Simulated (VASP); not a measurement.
# CaGe2N3 (C2/m) in VASP: relaxation of cell and atoms with PBE

Aim: the relaxation of cell and atoms of CaGe2N3 with PBE.

Everything below comes from runs of VASP 6.6.1. Logs are shortened: lines on timing, memory, paths and dates and some standing lists are left out, and cuts for length are marked.

### Step 1. The cell of the first run

It takes space group C2/m (No. 12, monoclinic). The conventional cell has a = 5.948 Å, b = 8.757 Å, c = 3.610 Å, α = 90.00°, β = 96.21°, γ = 90.00°. Ca (site symmetry 2/m) has 8 N at 2.65 to 3.64 Å and 6 Ge at 3.17 to 3.21 Å and 2 Ca at 3.61 Å within 3.7 Å. Within 2.5 Å of Ge (site symmetry 2) lie 4 N at 1.78 to 2.17 Å and 1 Ge at 2.43 Å. Within 2.9 Å of N (site symmetry 2/m) lie 4 Ge at 2.17 Å. Within 2.4 Å of N (site symmetry -1) lie 2 Ge at 1.78 Å.

The cell was generated, and may not be a known phase.

### Step 2. Relaxation of cell and atoms, PBE

Contents of INCAR:

```
SYSTEM = CaGe2N3
ALGO     = Normal         ! electronic algorithm
EDIFF    = 1E-6           ! SCF threshold, eV
EDIFFG   = -0.01          ! ionic threshold
ENCUT    = 600            ! plane-wave cutoff, eV
GGA      = PE             ! functional
IBRION   = 2              ! ionic algorithm
ISIF     = 3              ! what is computed and relaxed
ISMEAR   = 0              ! smearing method
KPAR     = 2            
LASPH    = .True.         ! aspherical terms in the spheres
LCHARG   = .False.        ! write CHGCAR
LREAL    = .False.        ! projectors in reciprocal space
LWAVE    = .False.        ! write WAVECAR
NELM     = 60             ! most SCF steps
NSW      = 100            ! ionic steps
PREC     = Accurate       ! precision mode
SIGMA    = 0.1            ! smearing width, eV
```

Contents of KPOINTS:

```
k-points
0
Gamma
  8 8 10
  0 0 0
```

Contents of POSCAR:

```
CaGe2N3
1.0
    2.9742182837     -4.3783387490      0.0000000000
    2.9742182837      4.3783387490      0.0000000000
   -0.3907260351      0.0000000000      3.5888934811
Ca Ge N
1 2 3
Direct
    0.0000000000      0.0000000000      0.0000000000
    0.3614559915      0.6385440085      0.0000000000
    0.6385440085      0.3614559915      0.0000000000
    0.5000000000      0.5000000000      0.5000000000
    0.0000000000      0.5000000000      0.0000000000
    0.5000000000      0.0000000000      0.0000000000
```

Potentials or basis: VASP PAW PBE potentials, release 64 (Ca_sv, Ge_d, N).

Run with:

```bash
$ cat potpaw_PBE.64/Ca_sv/POTCAR potpaw_PBE.64/Ge_d/POTCAR potpaw_PBE.64/N/POTCAR > POTCAR
$ mpirun -np 2 vasp_std > vasp.out
```

OUTCAR:

```text
SYSTEM = CaGe2N3
   EDIFF = 1E-6
   EDIFFG = -0.01
   ENCUT = 600
   GGA = PE
   IBRION = 2
   ISIF = 3
   ISMEAR = 0
   LASPH = .True.
   LREAL = .False.
   NELM = 60
   NSW = 100
   PREC = Accurate

 ion  position               nearest neighbor table
   1  0.000  0.000  0.000-
   2  0.361  0.639  0.000-   5 1.78   6 1.78   4 2.17   4 2.17   3 2.43
   3  0.639  0.361  0.000-   5 1.78   6 1.78   4 2.17   4 2.17   2 2.43
   4  0.500  0.500  0.500-   2 2.17   3 2.17   2 2.17   3 2.17
   5  0.000  0.500  0.000-   2 1.78   3 1.78
   6  0.500  0.000  0.000-   2 1.78   3 1.78

  LATTYP: Found a base centered monoclinic cell.
 ALAT       =     5.9484365674
 B/A-ratio  =     1.4720973148
 C/A-ratio  =     0.6068989946
 COS(beta)  =    -0.1082313555

  Lattice vectors:

 A1 = (   2.9742182837,  -4.3783387490,   0.0000000000)
 A2 = (   2.9742182837,   4.3783387490,   0.0000000000)
 A3 = (  -0.3907260351,   0.0000000000,   3.5888934811)

Analysis of symmetry for initial positions (statically):
=====================================================================
 Subroutine PRICEL returns:
 Original cell was already a primitive cell.

 Routine SETGRP: Setting up the symmetry group for a
 base centered monoclinic supercell.

 Subroutine GETGRP returns: Found  4 space group operations
 (whereof  4 operations were pure point group operations)
 out of a pool of  4 trial point group operations.

The static configuration has the point symmetry C_2h.

Analysis of symmetry for dynamics (positions and initial velocities):
=====================================================================
 Subroutine PRICEL returns:
 Original cell was already a primitive cell.

 Routine SETGRP: Setting up the symmetry group for a
 base centered monoclinic supercell.

 Subroutine GETGRP returns: Found  4 space group operations
 (whereof  4 operations were pure point group operations)
 out of a pool of  4 trial point group operations.

The dynamic configuration has the point symmetry C_2h.

 Subroutine INISYM returns: Found  4 space group operations
 (whereof  4 operations are pure point group operations),
 and found     1 'primitive' translations

----------------------------------------------------------------------------------------

                                     Primitive cell

  volume of cell :      93.4701

  direct lattice vectors                    reciprocal lattice vectors
     2.974218284 -4.378338749  0.000000000     0.168111400 -0.114198564  0.018302438
     2.974218284  4.378338749  0.000000000     0.168111400  0.114198564  0.018302438
    -0.390726035  0.000000000  3.588893481     0.000000000  0.000000000  0.278637414

  length of vectors
     5.292997695  5.292997695  3.610100172     0.204053263  0.204053263  0.278637414

  position of ions in fractional coordinates (direct lattice)
     0.000000000  0.000000000  0.000000000
     0.361455992  0.638544008  0.000000000
     0.638544008  0.361455992  0.000000000
     0.500000000  0.500000000  0.500000000
     0.000000000  0.500000000  0.000000000
     0.500000000  0.000000000  0.000000000

  ion indices of the primitive-cell ions
   primitive index   ion index
                 1           1
                 2           2
                 3           3
                 4           4
                 5           5
                 6           6

----------------------------------------------------------------------------------------

 KPOINTS: k-points

Automatic generation of k-mesh.
 Grid dimensions read from file:
 generate k-points for:    8    8   10

 Generating k-lattice:

  Cartesian coordinates                     Fractional coordinates (reciprocal lattice)
     0.021013925 -0.014274821  0.002287805     0.125000000  0.000000000  0.000000000
     0.021013925  0.014274821  0.002287805     0.000000000  0.125000000  0.000000000
     0.000000000  0.000000000  0.027863741     0.000000000  0.000000000  0.100000000

  Length of vectors
     0.025506658  0.025506658  0.027863741

  Shift w.r.t. Gamma in fractional coordinates (k-lattice)
     0.000000000  0.000000000  0.000000000

 Subroutine IBZKPT returns following result:
 ===========================================

 Found    186 irreducible k-points:

 Following reciprocal coordinates:
            Coordinates               Weight
  0.000000  0.000000  0.000000      1.000000
  0.125000  0.000000 -0.000000      4.000000
  0.250000  0.000000 -0.000000      4.000000
  0.375000  0.000000 -0.000000      4.000000
  0.500000  0.000000 -0.000000      2.000000
  0.125000  0.125000 -0.000000      2.000000
[... 16 lines left out ...]
  0.125000  0.000000  0.100000      4.000000
  0.250000  0.000000  0.100000      4.000000
 [... further k-points ...]
   k-points           NKPTS =    186   k-points in BZ     NKDIM =    186   number of bands    NBANDS=     31
   number of dos      NEDOS =    301   number of ions     NIONS =      6
   total plane-waves  NPLWV =  52920
   dimension x,y,z NGX =    42 NGY =   42 NGZ =   30
   dimension x,y,z NGXF=    84 NGYF=   84 NGZF=   60
   ions per type =               1   2   3
   NGX,Y,Z   is equivalent  to a cutoff of  13.19, 13.19, 13.82 a.u.
   NGXF,Y,Z  is equivalent  to a cutoff of  26.38, 26.38, 27.63 a.u.
 SYSTEM =  CaGe2N3
   PREC   = accura    normal or accurate (medium, high low for compatibility)
   ISTART =      0    job   : 0-new  1-cont  2-samecut
   ICHARG =      2    charge: 1-file 2-atom 10-const
   ISPIN  =      1    spin polarized calculation?
   LNONCOLLINEAR =      F non collinear calculations
   LSORBIT =      F    spin-orbit coupling
   LASPH  =      T    aspherical Exc in radial PAW
   ENCUT  =  600.0 eV  44.10 Ry    6.64 a.u.  10.57 10.57  7.21*2*pi/ulx,y,z
   NELM   =     60;   NELMIN=  2; NELMDL= -5     # of ELM steps
   EDIFF  = 0.1E-05   stopping-criterion for ELM
   LREAL  =      F    real-space projection
   EDIFFG = -.1E-01   stopping-criterion for IOM
   NSW    =    100    number of steps for IOM
   IBRION =      2    ionic relax: 0-MD 1-quasi-New 2-CG
   NFREE  =      1    steps in history (QN), initial steepest desc. (CG)
   ISIF   =      3    stress and relaxation
   ISYM   =      2    0-nonsym 1-usesym 2-fastsym
   POTIM  = 0.5000    time-step for ionic-motion
   TEBEG  =    0.0;   TEEND  =   0.0 temperature during run
   PSTRESS=    0.0 pullay stress
   NELECT =      53.0000    total number of electrons
   NUPDOWN=      -1.0000    fix difference up-down
   EMIN   =  10.00;   EMAX   =-10.00  energy-range for DOS
   EFERMI =   0.00;   METHOD = LEGACY
   ISMEAR =     0;   SIGMA  =   0.10  broadening in eV -4-tet -1-fermi 0-gaus
   EFERMI_NEDOS =   21; number of points for ismear=-14 and -15
   IALGO  =     38    algorithm
   IMIX   =      4    mixing-type and parameters
     AMIX     =   0.40;   BMIX     =  1.00
     AMIX_MAG =   1.60;   BMIX_MAG =  1.00
  volume/ion in A,a.u.               =      15.58       105.13
  Fermi-wavevector in a.u.,A,eV,Ry     =   1.355010  2.560598 24.981009  1.836052
  Thomas-Fermi vector in A             =   2.482134
   LORBIT       =      0    0 simple, 1 ext, 2 COOP (PROOUT), +10 PAW based schemes
   GGA     = PE    functional components
   LHFCALC =     F    Hartree Fock is set to
   AEXX    =    0.0000 exact exchange contribution
   IVDW    =     0    specifies the selected vdW correction
   LEPSILON=     F    determine dielectric tensor
   LRPA    =     F    only Hartree local field effects (RPA)
 conjugate gradient relaxation of ions
 non-spin polarized calculation
 Gauss-broadening in eV      SIGMA  =   0.10
  energy-cutoff  :      600.00
  volume of cell :       93.47
 maximum number of plane-waves:      3141
   NGX = 21   NGY = 21   NGZ = 15

--------------------------------------- Ionic step        1  -------------------------------------------

 number of electron      53.0000004 magnetization

 Free energy of the ion-electron system (eV)
  ---------------------------------------------------
  ext. energy  EPLUGINS =         0.00000000
  ---------------------------------------------------
  free energy    TOTEN  =       -34.28390412 eV

  energy without entropy =      -34.27985319  energy(sigma->0) =      -34.28187865

------------------------ aborting loop because EDIFF is reached ----------------------------------------

  FORCE on cell =-STRESS in cart. coord.  units (eV):
  Direction    XX          YY          ZZ          XY          YZ          ZX
  --------------------------------------------------------------------------------------
  -------------------------------------------------------------------------------------
  Total        0.0198832      0.5429042     -0.4936174      0.0000000      0.0000000      0.1824493
  in kB        0.3408189      9.3059567     -8.4611277      0.0000000      0.0000000      3.1273759
  external PRESSURE =       0.3952160 kB  Pullay stress =       0.0000000 kB
[... 101 lines left out ...]
  FREE ENERGIE OF THE ION-ELECTRON SYSTEM (eV)
  ---------------------------------------------------
  free  energy   TOTEN  =       -34.2901110773 eV

  energy  without entropy=      -34.2859101288  energy(sigma->0) =      -34.28801060

 E-fermi :   5.0458     XC(G=0):  -9.9965

 val. band max:        5.0330712715   @ k =   0.5000   0.2500   0.5000
 cond. band min:       5.0496806860   @ k =   0.5000   0.1250   0.2000
 fundamental gap:      0.0166094145
 Fermi energy:         5.0457905828

 k-point     1 :       0.0000    0.0000    0.0000
  band No.  band energies     occupation
      1     -37.1749      2.00000
      2     -20.5034      2.00000
      3     -20.4655      2.00000
      4     -20.4356      2.00000
      5     -20.4275      2.00000
      6     -20.4211      2.00000
[... 805 lines left out ...]
     30       8.1630      0.00000
     31       8.2480      0.00000

 [... further k-points ...]

[... ionic steps 4 to 30 ...]

--------------------------------------- Ionic step       31  -------------------------------------------

 number of electron      52.9999991 magnetization

------------------------ aborting loop because EDIFF is reached ----------------------------------------
[... 75 lines left out ...]
--------------------------------------- Ionic step       33  -------------------------------------------

 number of electron      52.9999991 magnetization

 Free energy of the ion-electron system (eV)
  ---------------------------------------------------
  ext. energy  EPLUGINS =         0.00000000
  ---------------------------------------------------
  free energy    TOTEN  =       -34.29848646 eV

  energy without entropy =      -34.29382500  energy(sigma->0) =      -34.29615573

 E-fermi :   5.0963     XC(G=0): -10.0142

 val. band max:        5.0732604399   @ k =   0.0000   0.0000   0.1000
 cond. band min:       5.1062420297   @ k =  -0.2500   0.2500   0.0000
 fundamental gap:      0.0329815897
 Fermi energy:         5.0962636023

 k-point     1 :       0.0000    0.0000    0.0000
  band No.  band energies     occupation
      1     -37.1417      2.00000
      2     -20.4870      2.00000
      3     -20.4477      2.00000
      4     -20.4188      2.00000
      5     -20.4120      2.00000
      6     -20.4044      2.00000
[... 805 lines left out ...]
     30       8.2261      0.00000
     31       8.2653      0.00000

 [... further k-points ...]

------------------------ aborting loop because EDIFF is reached ----------------------------------------

  FORCE on cell =-STRESS in cart. coord.  units (eV):
  Direction    XX          YY          ZZ          XY          YZ          ZX
  --------------------------------------------------------------------------------------
  -------------------------------------------------------------------------------------
  Total        0.0088104      0.0543880     -0.0353046      0.0000000      0.0000000      0.0107811
  in kB        0.1510640      0.9325416     -0.6053367      0.0000000      0.0000000      0.1848541
  external PRESSURE =       0.1594230 kB  Pullay stress =       0.0000000 kB
[... 21 lines left out ...]
  FREE ENERGIE OF THE ION-ELECTRON SYSTEM (eV)
  ---------------------------------------------------
  free  energy   TOTEN  =       -34.2984864596 eV

  energy  without entropy=      -34.2938249984  energy(sigma->0) =      -34.29615573

 reached required accuracy - stopping structural energy minimisation
```

It took 1.7 h on 2 MPI ranks of Intel Xeon Platinum 8259CL at 2.50GHz (Skylake/Cascade Lake), shared host; peak memory 0.71 GiB.

What came out:

```
Free energy                           : -34.2985 eV
Relaxed volume                        : 15.57 Å³/atom
Relaxed cell                          : a = 5.315 Å, b = 5.315 Å, c = 3.563 Å, α = 89.76°, β = 89.76°, γ = 111.81°
Space group after relaxing (to 0.1 Å) : Cmmm (No. 65)
Energy gained by relaxing             : 2.4 meV/atom
Ionic steps                           : 33
Pressure after relaxing               : 0.0 GPa
Largest force after relaxing          : 0.006 eV/Å
Band gap on the k mesh                : zero (an odd number of electrons rules out a gap without spin polarisation)
```

Forces on the atoms (eV/Å):
```
Ca   0.000  0.000  0.000
Ge   0.000  0.006  0.000
Ge   0.000 -0.006  0.000
N    0.000  0.000  0.000
N    0.000  0.000  0.000
N    0.000  0.000  0.000
```

Step by step:
```csv
step,energy change (eV),largest force (eV/Å),pressure (GPa),volume (Å³)
1,0.0000,0.2616,0.04,93.47
2,-0.0062,0.1297,0.06,93.52
3,-0.0062,0.1579,0.06,93.52
4,-0.0090,0.0290,-0.61,93.63
5,-0.0091,0.0005,-0.52,93.61
6,-0.0103,0.0226,0.00,92.97
7,-0.0103,0.0243,0.12,92.93
8,-0.0103,0.0234,0.00,92.96
9,-0.0104,0.0149,0.12,92.94
10,-0.0104,0.0325,0.14,92.93
11,-0.0105,0.0334,-0.04,92.96
12,-0.0105,0.0345,0.00,92.97
13,-0.0105,0.0342,-0.06,92.99
14,-0.0106,0.0349,0.01,93.03
15,-0.0106,0.0368,-0.06,93.10
16,-0.0107,0.0235,-0.15,93.12
17,-0.0110,0.0127,-0.27,93.16
18,-0.0113,0.0858,-0.22,93.25
19,-0.0114,0.0822,-0.23,93.25
20,-0.0117,0.0722,-0.15,93.23
21,-0.0122,0.0520,-0.06,93.20
22,-0.0127,0.0133,0.14,93.13
23,-0.0127,0.0053,0.28,93.09
24,-0.0129,0.0068,0.22,93.13
25,-0.0134,0.0110,0.25,93.23
26,-0.0141,0.0178,0.18,93.42
27,-0.0135,0.0215,-0.07,93.69
28,-0.0142,0.0212,0.04,93.51
29,-0.0144,0.0308,-0.06,93.54
30,-0.0144,0.0390,-0.09,93.54
31,-0.0145,0.0181,0.06,93.48
32,-0.0146,0.0136,0.00,93.47
33,-0.0146,0.0058,0.02,93.44
```

Final structure:
```
CELL_PARAMETERS angstrom
2.97455 -4.40143 0.17494
2.97455 4.40143 0.17494
-0.18260 0.00000 3.55788
ATOMIC_POSITIONS crystal
Ca 0.00000 0.00000 0.00000
Ge 0.36003 0.63997 0.00000
Ge 0.63997 0.36003 0.00000
N 0.50000 0.50000 0.50000
N 0.00000 0.50000 0.00000
N 0.50000 0.00000 0.00000
```

Levels at points of the mesh, in eV from the Fermi level:
```csv
k point,band 24,band 25,band 26,band 27,band 28,band 29
"(0.00, 0.00, 0.00)",-2.15,-1.77,-1.37,-1.33,-0.32,1.49
"(0.50, 0.00, 0.00)",-2.28,-1.98,-1.96,-1.69,0.38,2.63
"(0.50, 0.50, 0.00)",-2.98,-2.54,-1.49,-1.07,0.23,2.79
"(0.00, 0.00, 0.50)",-2.61,-2.54,-1.90,1.35,2.05,2.51
"(0.50, 0.00, 0.50)",-2.92,-2.76,-1.39,0.13,1.58,2.48
"(0.50, 0.50, 0.50)",-2.40,-1.81,-1.22,-1.05,1.69,2.01
```

Caveat: an odd number of electrons without spin polarisation forces a metal; a magnetic or distorted state may lie lower.

The gap in the log of VASP goes by the Fermi energy; the results here count the filled bands.